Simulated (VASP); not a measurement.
# Ag in VASP: single point with PBE

Aim: the single point of Ag with PBE.

Program: VASP 6.6.1. These are calculated values, not measurements. Logs are shortened: lines on timing, memory, paths and dates and some standing lists are left out, and cuts for length are marked.

### 1 The cell of the first run

The cell holds a slab with vacuum, 3 atoms: a = 3.003 Å, b = 3.003 Å, c = 24.489 Å, α = 90.00°, β = 90.00°, γ = 120.00°.

### 2 Single point, PBE

INCAR reads:

```
PREC = Accurate
ENCUT = 400
EDIFF = 1E-6
ISMEAR = 1
SIGMA = 0.1
LREAL = False
LASPH = True
NELM = 120
ALGO = Normal
ISIF = 2
LWAVE = False
LCHARG = False
LDIPOL = True
IDIPOL = 3
DIPOL = 0.5 0.5 0.641
GGA = PE
NBANDS = 24
GGA_COMPAT = False
NELMDL = -8
```

KPOINTS reads:

```
Automatic mesh
0
Gamma
  15 15 1
```

POSCAR reads:

```
Ag
1.0
    3.0028735927      0.0000000291      0.0000000000
   -1.5014368216      2.6005648011      0.0000000000
    0.0000000000      0.0000000000     24.4892651440
Ag
3
Direct
    0.3333333333      0.6666666667      0.5446873623
    1.0000000000      0.0000000000      0.6418276119
    0.6666666667      0.3333333333      0.7369189179
```

Potentials or basis: VASP PAW PBE potentials, release 64 (Ag).

On the command line:

```sh
cat potpaw_PBE.64/Ag/POTCAR > POTCAR
mpirun -np 1 vasp_std > vasp.out
```

OUTCAR:

```text
PREC = Accurate
   ENCUT = 400
   EDIFF = 1E-6
   ISMEAR = 1
   LREAL = False
   LASPH = True
   NELM = 120
   ISIF = 2
   GGA = PE
   NELMDL = -8

 ion  position               nearest neighbor table
   1  0.333  0.667  0.545-   2 2.94   2 2.94   2 2.94
   2  0.000  0.000  0.642-   3 2.90   3 2.90   3 2.90   1 2.94   1 2.94   1 2.94
   3  0.667  0.333  0.737-   2 2.90   2 2.90   2 2.90

  LATTYP: Found a hexagonal cell.
 ALAT       =     3.0028735927
 C/A-ratio  =     8.1552767334

  Lattice vectors:

 A1 = (   3.0028735927,   0.0000000291,   0.0000000000)
 A2 = (  -1.5014368216,   2.6005648011,   0.0000000000)
 A3 = (   0.0000000000,   0.0000000000,  24.4892651440)

Analysis of symmetry for initial positions (statically):
=====================================================================
 Subroutine PRICEL returns:
 Original cell was already a primitive cell.

 Routine SETGRP: Setting up the symmetry group for a
 hexagonal supercell.

 Subroutine GETGRP returns: Found  6 space group operations
 (whereof  6 operations were pure point group operations)
 out of a pool of 24 trial point group operations.

The static configuration has the point symmetry C_3v.

Analysis of symmetry for dynamics (positions and initial velocities):
=====================================================================
 Subroutine PRICEL returns:
 Original cell was already a primitive cell.

 Routine SETGRP: Setting up the symmetry group for a
 hexagonal supercell.

 Subroutine GETGRP returns: Found  6 space group operations
 (whereof  6 operations were pure point group operations)
 out of a pool of 24 trial point group operations.

The dynamic configuration has the point symmetry C_3v.

 Subroutine INISYM returns: Found  6 space group operations
 (whereof  6 operations are pure point group operations),
 and found     1 'primitive' translations

----------------------------------------------------------------------------------------

                                     Primitive cell

  volume of cell :     191.2408

  direct lattice vectors                    reciprocal lattice vectors
     3.002873593  0.000000029  0.000000000     0.333014349  0.192265928  0.000000000
    -1.501436822  2.600564801  0.000000000    -0.000000004  0.384531850  0.000000000
     0.000000000  0.000000000 24.489265144     0.000000000  0.000000000  0.040834218

  length of vectors
     3.002873593  3.002873593 24.489265144     0.384531850  0.384531850  0.040834218

  position of ions in fractional coordinates (direct lattice)
     0.333333333  0.666666667  0.544687362
     0.000000000  0.000000000  0.641827612
     0.666666667  0.333333333  0.736918918

  ion indices of the primitive-cell ions
[... 86 lines left out ...]
   PSTRESS=    0.0 pullay stress
   NELECT =      33.0000    total number of electrons
   NUPDOWN=      -1.0000    fix difference up-down
   EMIN   =  10.00;   EMAX   =-10.00  energy-range for DOS
   EFERMI =   0.00;   METHOD = LEGACY
   ISMEAR =     1;   SIGMA  =   0.10  broadening in eV -4-tet -1-fermi 0-gaus
   EFERMI_NEDOS =   21; number of points for ismear=-14 and -15
   IALGO  =     38    algorithm
   IMIX   =      4    mixing-type and parameters
     AMIX     =   0.40;   BMIX     =  1.00
     AMIX_MAG =   1.60;   BMIX_MAG =  1.00
  volume/ion in A,a.u.               =      63.75       430.19
  Fermi-wavevector in a.u.,A,eV,Ry     =   0.911422  1.722337 11.302214  0.830689
  Thomas-Fermi vector in A             =   2.035699
   LORBIT       =      0    0 simple, 1 ext, 2 COOP (PROOUT), +10 PAW based schemes
   GGA     = PE    functional components
   LHFCALC =     F    Hartree Fock is set to
   AEXX    =    0.0000 exact exchange contribution
   IVDW    =     0    specifies the selected vdW correction
   LEPSILON=     F    determine dielectric tensor
   LRPA    =     F    only Hartree local field effects (RPA)
 non-spin polarized calculation
 Methfessel and Paxton  Order N= 1 SIGMA  =   0.10
  energy-cutoff  :      400.00
  volume of cell :      191.24
 maximum number of plane-waves:      3543
 NGX is ok and might be reduce to    20

 dipolmoment           0.000000      0.000000      0.002168 electrons x Angstroem

 number of electron      33.0000008 magnetization

 dipolmoment           0.000000      0.000000     -0.000750 electrons x Angstroem

 Free energy of the ion-electron system (eV)
  ---------------------------------------------------
  ext. energy  EPLUGINS =         0.00000000
  ---------------------------------------------------
  free energy    TOTEN  =        -7.40356080 eV

  energy without entropy =       -7.40391136  energy(sigma->0) =       -7.40367766

 E-fermi :  -0.8368     XC(G=0):  -4.0999

 val. band max:       -0.8595416849   @ k =   0.1333   0.1333   0.0000
 cond. band min:      -0.7762448099   @ k =   0.2667   0.2667   0.0000
 fundamental gap:      0.0832968750
 Fermi energy:        -0.8367578016

 k-point     1 :       0.0000    0.0000    0.0000
  band No.  band energies     occupation
      1      -7.7100      2.00000
      2      -6.8054      2.00000
      3      -6.6098      2.00000
      4      -5.6006      2.00000
      5      -5.6006      2.00000
      6      -5.4645      2.00000
[... 637 lines left out ...]
     23       7.1065      0.00000
     24       7.6324      0.00000

 [... further k-points ...]

------------------------ aborting loop because EDIFF is reached ----------------------------------------

 vacuum level on the upper side and lower side of the slab       (xc-potential included)        -0.096        -0.080

  FORCE on cell =-STRESS in cart. coord.  units (eV):
  Direction    XX          YY          ZZ          XY          YZ          ZX
  --------------------------------------------------------------------------------------
  -------------------------------------------------------------------------------------
  Total       -2.5060524     -2.5060524     -0.2990629      0.0000000      0.0000000     -0.0000000
  in kB      -20.9952106    -20.9952106     -2.5054895      0.0000000      0.0000000     -0.0000000
  external PRESSURE =     -14.8319702 kB  Pullay stress =       0.0000000 kB

 VOLUME and BASIS-vectors are now :
 -----------------------------------------------------------------------------
  energy-cutoff  :      400.00
  volume of cell :      191.24
      direct lattice vectors                 reciprocal lattice vectors
     3.002873593  0.000000029  0.000000000     0.333014349  0.192265928  0.000000000
    -1.501436822  2.600564801  0.000000000    -0.000000004  0.384531850  0.000000000
     0.000000000  0.000000000 24.489265144     0.000000000  0.000000000  0.040834218

 POSITION                                       TOTAL-FORCE (eV/Angst)
 -----------------------------------------------------------------------------------
     -0.00000      1.73371     13.33899        -0.000000     -0.000000      0.091708
      0.00000      0.00000     15.71789        -0.000000      0.000000     -0.118986
      1.50144      0.86685     18.04660         0.000000      0.000000      0.027278
 -----------------------------------------------------------------------------------
    total drift:                                0.000000      0.000000      0.000691

  FREE ENERGIE OF THE ION-ELECTRON SYSTEM (eV)
  ---------------------------------------------------
  free  energy   TOTEN  =        -7.4035608022 eV

  energy  without entropy=       -7.4039113639  energy(sigma->0) =       -7.40367766

 vacuum level on the upper side and lower side of the slab         3.361         3.377
```

stdout:

```text
POSCAR found type information on POSCAR Ag
 POSCAR found :  1 types and       3 ions
 scaLAPACK will be used
 LDA part: xc-table for (Slater+PW92), standard interpolation
 POSCAR, INCAR and KPOINTS ok, starting setup
 FFT: planning ... GRIDC
 FFT: planning ... GRID_SOFT
 FFT: planning ... GRID
 WAVECAR not read
 entering main loop
```

It took 2.6 min on 1 thread of Intel Xeon 8481C, shared host; peak memory 0.26 GiB.

Results:

```
Free energy            : -7.4036 eV
Largest force          : 0.119 eV/Å
Band gap on the k mesh : zero (an odd number of electrons rules out a gap without spin polarisation)
```

Forces in eV/Å, atoms in the order of the input:
```
Ag   0.000  0.000  0.092
Ag   0.000  0.000 -0.119
Ag   0.000  0.000  0.027
```

The gap in the log of VASP goes by the Fermi energy; the results here count the filled bands.